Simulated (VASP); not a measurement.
# Ir in VASP: single point with r2SCAN

Aim: the single point of Ir with r2SCAN.

All numbers are computed with VASP 6.6.1; they aren't measurements. Logs are shortened: lines on timing, memory, paths and dates and some standing lists are left out, and cuts for length are marked.

## Step 1: The cell of the first run

The cell holds a slab with vacuum, 4 atoms: a = 2.718 Å, b = 2.718 Å, c = 22.766 Å, α = 90.00°, β = 90.00°, γ = 90.00°.

## Step 2: Single point, r2SCAN

POSCAR

```
Ir
1.0
    2.7182807110      0.0000000000      0.0000000000
    0.0000000000      2.7182807110      0.0000000000
    0.0000000000      0.0000000000     22.7663441717
Ir
4
Direct
    0.5000000000      0.5000000000      0.3733581438
    0.0000000000      0.0000000000      0.4577860479
    0.5000000000      0.5000000000      0.5427702247
    0.0000000000      0.0000000000      0.6228805025
```

INCAR.step1

```
ALGO = Normal
DIPOL = 0.5 0.5 0.499
EDIFF = 1E-5
ENCUT = 460
GGA = PE
GGA_COMPAT = F
IDIPOL = 3
ISMEAR = 0
LASPH = T
LCHARG = F
LDIPOL = T
LREAL = F
LWAVE = T
NBANDS = 42
NELM = 120
NELMDL = -8
PREC = Accurate
SIGMA = 0.1
```

INCAR.step2

```
ALGO = Normal
DIPOL = 0.5 0.5 0.499
EDIFF = 1E-6
ENCUT = 460
GGA_COMPAT = F
IDIPOL = 3
ISIF = 2
ISMEAR = 0
ISTART = 1
LASPH = T
LCHARG = F
LDIPOL = T
LMIXTAU = T
LREAL = F
LWAVE = F
METAGGA = R2SCAN
NBANDS = 42
NELM = 120
PREC = Accurate
SIGMA = 0.1
```

KPOINTS

```
k-points
0
Gamma
  11 11 1
```

Potentials or basis: VASP PAW PBE potentials, release 64 (Ir_sv_GW).

The run is started by

```
> cat potpaw_PBE.64/Ir_sv_GW/POTCAR > POTCAR
> cp INCAR.step1 INCAR
> mpirun -np 1 vasp_std > vasp.out
> cp INCAR.step2 INCAR
> mpirun -np 1 vasp_std > vasp.out
```

OUTCAR:

```text
EDIFF = 1E-6
   ENCUT = 460
   ISIF = 2
   ISMEAR = 0
   ISTART = 1
   LASPH = T
   LREAL = F
   METAGGA = R2SCAN
   NELM = 120
   PREC = Accurate

 ion  position               nearest neighbor table
   1  0.500  0.500  0.373-   2 2.72   2 2.72   2 2.72   2 2.72
   2  0.000  0.000  0.458-   1 2.72   1 2.72   1 2.72   1 2.72   3 2.73   3 2.73   3 2.73   3 2.73

   3  0.500  0.500  0.543-   4 2.65   4 2.65   4 2.65   4 2.65   2 2.73   2 2.73   2 2.73   2 2.73

   4  0.000  0.000  0.623-   3 2.65   3 2.65   3 2.65   3 2.65

  LATTYP: Found a simple tetragonal cell.
 ALAT       =     2.7182807110
 C/A-ratio  =     8.3752734144

  Lattice vectors:

 A1 = (   2.7182807110,   0.0000000000,   0.0000000000)
 A2 = (   0.0000000000,   2.7182807110,   0.0000000000)
 A3 = (   0.0000000000,   0.0000000000,  22.7663441717)

Analysis of symmetry for initial positions (statically):
=====================================================================
 Subroutine PRICEL returns:
 Original cell was already a primitive cell.

 Routine SETGRP: Setting up the symmetry group for a
 simple tetragonal supercell.

 Subroutine GETGRP returns: Found  8 space group operations
 (whereof  8 operations were pure point group operations)
 out of a pool of 16 trial point group operations.

The static configuration has the point symmetry C_4v.

Analysis of symmetry for dynamics (positions and initial velocities):
=====================================================================
 Subroutine PRICEL returns:
 Original cell was already a primitive cell.

 Routine SETGRP: Setting up the symmetry group for a
 simple tetragonal supercell.

 Subroutine GETGRP returns: Found  8 space group operations
 (whereof  8 operations were pure point group operations)
 out of a pool of 16 trial point group operations.

The dynamic configuration has the point symmetry C_4v.

 Subroutine INISYM returns: Found  8 space group operations
 (whereof  8 operations are pure point group operations),
 and found     1 'primitive' translations

----------------------------------------------------------------------------------------

                                     Primitive cell

  volume of cell :     168.2217

  direct lattice vectors                    reciprocal lattice vectors
     2.718280711  0.000000000  0.000000000     0.367879592  0.000000000  0.000000000
     0.000000000  2.718280711  0.000000000     0.000000000  0.367879592  0.000000000
     0.000000000  0.000000000 22.766344172     0.000000000  0.000000000  0.043924488

  length of vectors
     2.718280711  2.718280711 22.766344172     0.367879592  0.367879592  0.043924488

  position of ions in fractional coordinates (direct lattice)
     0.500000000  0.500000000  0.373358144
     0.000000000  0.000000000  0.457786048
     0.500000000  0.500000000  0.542770225
     0.000000000  0.000000000  0.622880503

  ion indices of the primitive-cell ions
   primitive index   ion index
                 1           1
                 2           2
                 3           3
                 4           4

----------------------------------------------------------------------------------------

 KPOINTS: k-points

Automatic generation of k-mesh.
 Grid dimensions read from file:
 generate k-points for:   11   11    1

 Generating k-lattice:

  Cartesian coordinates                     Fractional coordinates (reciprocal lattice)
     0.033443599  0.000000000  0.000000000     0.090909091  0.000000000  0.000000000
     0.000000000  0.033443599  0.000000000     0.000000000  0.090909091  0.000000000
     0.000000000  0.000000000  0.043924488     0.000000000  0.000000000  1.000000000

  Length of vectors
     0.033443599  0.033443599  0.043924488

  Shift w.r.t. Gamma in fractional coordinates (k-lattice)
     0.000000000  0.000000000  0.000000000

 Subroutine IBZKPT returns following result:
 ===========================================

 Found     21 irreducible k-points:

 Following reciprocal coordinates:
            Coordinates               Weight
  0.000000  0.000000  0.000000      1.000000
  0.090909  0.000000  0.000000      4.000000
  0.181818  0.000000  0.000000      4.000000
  0.272727  0.000000  0.000000      4.000000
  0.363636  0.000000  0.000000      4.000000
  0.454545  0.000000  0.000000      4.000000
[... 13 lines left out ...]
  0.454545  0.363636  0.000000      8.000000
  0.454545  0.454545  0.000000      4.000000
   k-points           NKPTS =     21   k-points in BZ     NKDIM =     21   number of bands    NBANDS=     42
   number of dos      NEDOS =    301   number of ions     NIONS =      4
   total plane-waves  NPLWV =  64000
   dimension x,y,z NGX =    20 NGY =   20 NGZ =  160
   dimension x,y,z NGXF=    40 NGYF=   40 NGZF=  320
   ions per type =               4
   NGX,Y,Z   is equivalent  to a cutoff of  12.23, 12.23, 11.68 a.u.
   NGXF,Y,Z  is equivalent  to a cutoff of  24.46, 24.46, 23.37 a.u.
 SYSTEM =  unknown system
   PREC   = accura    normal or accurate (medium, high low for compatibility)
   ISTART =      1    job   : 0-new  1-cont  2-samecut
   ICHARG =      0    charge: 1-file 2-atom 10-const
   ISPIN  =      1    spin polarized calculation?
   LNONCOLLINEAR =      F non collinear calculations
   LSORBIT =      F    spin-orbit coupling
   LASPH  =      T    aspherical Exc in radial PAW
   ENCUT  =  460.0 eV  33.81 Ry    5.81 a.u.   4.75  4.75 39.81*2*pi/ulx,y,z
   NELM   =    120;   NELMIN=  2; NELMDL=  0     # of ELM steps
   EDIFF  = 0.1E-05   stopping-criterion for ELM
   LREAL  =      F    real-space projection
   EDIFFG = 0.1E-04   stopping-criterion for IOM
   NSW    =      0    number of steps for IOM
   IBRION =     -1    ionic relax: 0-MD 1-quasi-New 2-CG
   NFREE  =      0    steps in history (QN), initial steepest desc. (CG)
   ISIF   =      2    stress and relaxation
   ISYM   =      2    0-nonsym 1-usesym 2-fastsym
   POTIM  = 0.5000    time-step for ionic-motion
   TEBEG  =    0.0;   TEEND  =   0.0 temperature during run
   PSTRESS=    0.0 pullay stress
   NELECT =      68.0000    total number of electrons
   NUPDOWN=      -1.0000    fix difference up-down
   EMIN   =  10.00;   EMAX   =-10.00  energy-range for DOS
   EFERMI =   0.00;   METHOD = LEGACY
   ISMEAR =     0;   SIGMA  =   0.10  broadening in eV -4-tet -1-fermi 0-gaus
   EFERMI_NEDOS =   21; number of points for ismear=-14 and -15
   IALGO  =     38    algorithm
   IMIX   =      4    mixing-type and parameters
     AMIX     =   0.40;   BMIX     =  1.00
     AMIX_MAG =   1.60;   BMIX_MAG =  1.00
  volume/ion in A,a.u.               =      42.06       283.80
  Fermi-wavevector in a.u.,A,eV,Ry     =   1.210460  2.287438 19.935444  1.465214
  Thomas-Fermi vector in A             =   2.346006
   LORBIT       =      0    0 simple, 1 ext, 2 COOP (PROOUT), +10 PAW based schemes
   METAGGA = R2SCAN    functional components
   LHFCALC =     F    Hartree Fock is set to
   AEXX    =    0.0000 exact exchange contribution
   IVDW    =     0    specifies the selected vdW correction
   LEPSILON=     F    determine dielectric tensor
   LRPA    =     F    only Hartree local field effects (RPA)
 non-spin polarized calculation
 Gauss-broadening in eV      SIGMA  =   0.10
  energy-cutoff  :      460.00
  volume of cell :      168.22
 maximum number of plane-waves:      3794
 NGX is ok and might be reduce to    20

 dipolmoment           0.000000      0.000000      0.000010 electrons x Angstroem

 number of electron      68.0000001 magnetization

 dipolmoment           0.000000      0.000000     -0.000030 electrons x Angstroem

 Free energy of the ion-electron system (eV)
  ---------------------------------------------------
  ext. energy  EPLUGINS =         0.00000000
  ---------------------------------------------------
  free energy    TOTEN  =      -208.58012401 eV

  energy without entropy =     -208.55043294  energy(sigma->0) =     -208.56527847

 E-fermi :   0.4645     XC(G=0):  -6.1948

 val. band max:        0.4553300027   @ k =   0.1818   0.0909   0.0000
 cond. band min:       0.5002363732   @ k =   0.4545   0.2727   0.0000
 fundamental gap:      0.0449063705
 Fermi energy:         0.4645258102

 k-point     1 :       0.0000    0.0000    0.0000
  band No.  band energies     occupation
      1     -94.6314      2.00000
      2     -94.4577      2.00000
      3     -93.7387      2.00000
      4     -93.6308      2.00000
      5     -51.0845      2.00000
      6     -50.7089      2.00000
[... 34 lines left out ...]
     41       2.3749      0.00000
     42       6.0634      0.00000

 k-point     2 :       0.0909    0.0000    0.0000
  band No.  band energies     occupation
      1     -94.6291      2.00000
      2     -94.4560      2.00000
      3     -93.7369      2.00000
      4     -93.6290      2.00000
      5     -51.0766      2.00000
      6     -50.7757      2.00000
[... 34 lines left out ...]
     41       3.7190      0.00000
     42       6.2532      0.00000

 k-point     3 :       0.1818    0.0000    0.0000
  band No.  band energies     occupation
      1     -94.6230      2.00000
      2     -94.4514      2.00000
      3     -93.7319      2.00000
      4     -93.6239      2.00000
      5     -51.0588      2.00000
      6     -50.8886      2.00000
[... 34 lines left out ...]
     41       5.2855      0.00000
     42       6.8300      0.00000

 k-point     4 :       0.2727    0.0000    0.0000
  band No.  band energies     occupation
      1     -94.6150      2.00000
      2     -94.4453      2.00000
      3     -93.7255      2.00000
      4     -93.6173      2.00000
      5     -51.0531      2.00000
      6     -51.0134      2.00000
[... 709 lines left out ...]
     41       7.6591      0.00000
     42      10.0827      0.00000

 k-point    20 :       0.4545    0.3636    0.0000
  band No.  band energies     occupation
      1     -94.5832      2.00000
      2     -94.4166      2.00000
      3     -93.6960      2.00000
      4     -93.5878      2.00000
      5     -51.1370      2.00000
      6     -51.0813      2.00000
[... 34 lines left out ...]
     41       7.9277      0.00000
     42       8.8339      0.00000

 k-point    21 :       0.4545    0.4545    0.0000
  band No.  band energies     occupation
      1     -94.5795      2.00000
      2     -94.4129      2.00000
      3     -93.6923      2.00000
      4     -93.5841      2.00000
      5     -51.1383      2.00000
      6     -51.1380      2.00000
[... 34 lines left out ...]
     41       8.6605      0.00000
     42       9.5709      0.00000

------------------------ aborting loop because EDIFF is reached ----------------------------------------

 vacuum level on the upper side and lower side of the slab       (xc-potential included)        -0.074        -0.083

  FORCE on cell =-STRESS in cart. coord.  units (eV):
  Direction    XX          YY          ZZ          XY          YZ          ZX
  --------------------------------------------------------------------------------------
  -------------------------------------------------------------------------------------
  Total       -5.6972426     -5.6972426     -2.9445066      0.0000000     -0.0000000      0.0000000
  in kB      -54.2616996    -54.2616996    -28.0440805      0.0000000     -0.0000000      0.0000000
  external PRESSURE =     -45.5224932 kB  Pullay stress =       0.0000000 kB

 VOLUME and BASIS-vectors are now :
 -----------------------------------------------------------------------------
  energy-cutoff  :      460.00
  volume of cell :      168.22
      direct lattice vectors                 reciprocal lattice vectors
     2.718280711  0.000000000  0.000000000     0.367879592  0.000000000  0.000000000
     0.000000000  2.718280711  0.000000000     0.000000000  0.367879592  0.000000000
     0.000000000  0.000000000 22.766344172     0.000000000  0.000000000  0.043924488

 POSITION                                       TOTAL-FORCE (eV/Angst)
 -----------------------------------------------------------------------------------
      1.35914      1.35914      8.50000         0.000000     -0.000000      0.995424
      0.00000      0.00000     10.42211         0.000000      0.000000     -0.988850
      1.35914      1.35914     12.35689         0.000000     -0.000000     -0.002748
      0.00000      0.00000     14.18071         0.000000      0.000000     -0.003827
 -----------------------------------------------------------------------------------
    total drift:                                0.000000      0.000000     -0.000266

  FREE ENERGIE OF THE ION-ELECTRON SYSTEM (eV)
  ---------------------------------------------------
  free  energy   TOTEN  =      -208.5801240083 eV

  energy  without entropy=     -208.5504329399  energy(sigma->0) =     -208.56527847

 vacuum level on the upper side and lower side of the slab         6.044         5.959
```

Run time: 12 min. Hardware: 1 thread of Intel Xeon Platinum 8488C (Sapphire Rapids), shared host; peak memory 0.3 GiB.

What came out:

```
Free energy            : -208.5801 eV
Largest force          : 0.995 eV/Å
Band gap on the k mesh : zero (bands 34 and 35 overlap by 1.97 eV)
```

Forces on the atoms (eV/Å):
```
Ir   0.000  0.000  0.995
Ir   0.000  0.000 -0.989
Ir   0.000  0.000 -0.003
Ir   0.000  0.000 -0.004
```

Caveat: the PAW data sets were made with another functional, which shifts forces and pressure a little; spin-orbit coupling is left out, which moves the levels of the heavy elements.

The gap in the log of VASP goes by the Fermi energy; the results here count the filled bands.